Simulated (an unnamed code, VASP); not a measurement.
**One calculation of Zn2SnO3, two programs**

```xyz
12
Lattice="5.1975 -2.8398 0.0000 5.1975 2.8398 0.0000 0.0000 0.0000 5.7631" Properties=species:S:1:pos:R:3 pbc="T T T"
Zn    6.9697    1.0042    5.7455
Zn    3.4253    1.0042    5.7455
Zn    6.9697   -1.0042    2.8639
Zn    3.4253   -1.0042    2.8639
Sn    5.1975    1.5803    2.9782
Sn    5.1975   -1.5803    0.0966
O     7.1383    0.8295    1.9852
O     3.2566    0.8295    1.9852
O     5.1975   -1.9978    2.7284
O     7.1383   -0.8295    4.8668
O     3.2566   -0.8295    4.8668
O     5.1975    1.9978    5.6100
```

Alike in both runs: functional PBE; k mesh 6 × 6 × 6; no spin polarisation.

The unnamed code relaxed the structure, and its values are those at the end. VASP's run is a single point on that final structure, the one shown.

```csv
,VASP,unnamed code
version,VASP 6.6.1,unnamed code
potentials or method,"VASP PAW PBE potentials, release 64 (Zn, Sn_d, O)","scalar-relativistic, plane waves, PAW"
plane-wave cutoff (eV),520,420
occupations,"gaussian, width 0.01 eV",fixed
valence electrons in the cell,112,112
```

The unnamed code gave:

* gap on the k mesh at the Fermi level (eV): 1.42
* least direct gap on the mesh (eV): 1.55
* pressure (GPa): 0.0
* rms of the force components (eV/Å): 0.000

Task: Which values does VASP return?

Result: gap on the k mesh at the Fermi level (eV): 1.41; least direct gap on the mesh (eV): 1.54; pressure (GPa): 0.6; rms of the force components (eV/Å): 0.014.

Time and hardware:

|  | unnamed code | VASP |
| --- | --- | --- |
| wall time | 80 s | not given |
| run on | 3 threads | 1 core |
| processor | Intel Xeon at 2.7 GHz | Intel Xeon 8259CL |
| launch command | `dft run input.yaml --threads 3 --pin off --max-ram 7680MiB --backend cpu --events-out ev --progress --plain --runs-dir out` | `mpirun -np 1 vasp_std > vasp.out` |

Each run was timed once on a host shared with other jobs, which can slow it. The unnamed code's time covers its whole relaxation, of 4 steps. The unnamed code was a development build. These times show the scale of the cost.
